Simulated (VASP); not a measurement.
## Ga2O3: G0W0 quasiparticle levels with PBE

Crystal: Ga2O3.

```xyz
10
Lattice="2.4923 1.4389 4.4806 -2.4923 1.4389 4.4806 0.0000 -2.8778 4.4806" Properties=species:S:1:pos:R:3 pbc="T T T"
Ga    0.0000    0.0000    4.7776
Ga    0.0000    0.0000    1.9433
Ga    0.0000    0.0000    8.6643
Ga    0.0000    0.0000   11.4986
O    -0.9788    1.4389    7.8411
O    -0.7567   -1.5671    7.8411
O     1.7355    0.1282    7.8411
O     0.9788   -1.4389    5.6008
O     0.7567    1.5671    5.6008
O    -1.7355   -0.1282    5.6008
```

```yaml
Program: VASP 6.6.1
Task: G0W0 quasiparticle levels
Functional: PBE
Potentials_or_basis: VASP PAW PBE potentials, release 64 (Ga_d_GW, O_GW)
Cutoff: 500 eV
k_mesh: 4 × 4 × 4
Occupations: gaussian, width 0.01 eV
Spin: no spin polarisation
Dipole_correction: no
GW_scheme: G0W0
GW_iterations: 1
Cutoff_of_the_response_function: 120
Frequency_points: 96
Empty_bands: 287
Further_INCAR_settings: ALGO = EVGW0; EDIFF = 1e-08; NBANDS = 331
```

```yaml
Quasiparticle_gap: 4.63 eV
Least_direct_quasiparticle_gap: 4.82 eV
Band_gap_of_the_starting_levels_on_the_mesh: 2.89 eV
Least_direct_gap_of_the_starting_levels_on_the_mesh: 3.10 eV
```

Wall time 2 h on 1 thread of Intel(R) Xeon(R) Platinum 8488C (Sapphire Rapids) (shared host), peak memory 1.9 GiB.

Caveat: the k points lie up to 0.38 Å⁻¹ apart; bands, screening cutoff and mesh are small and nothing is extrapolated, so the quasiparticle values aren't converged.
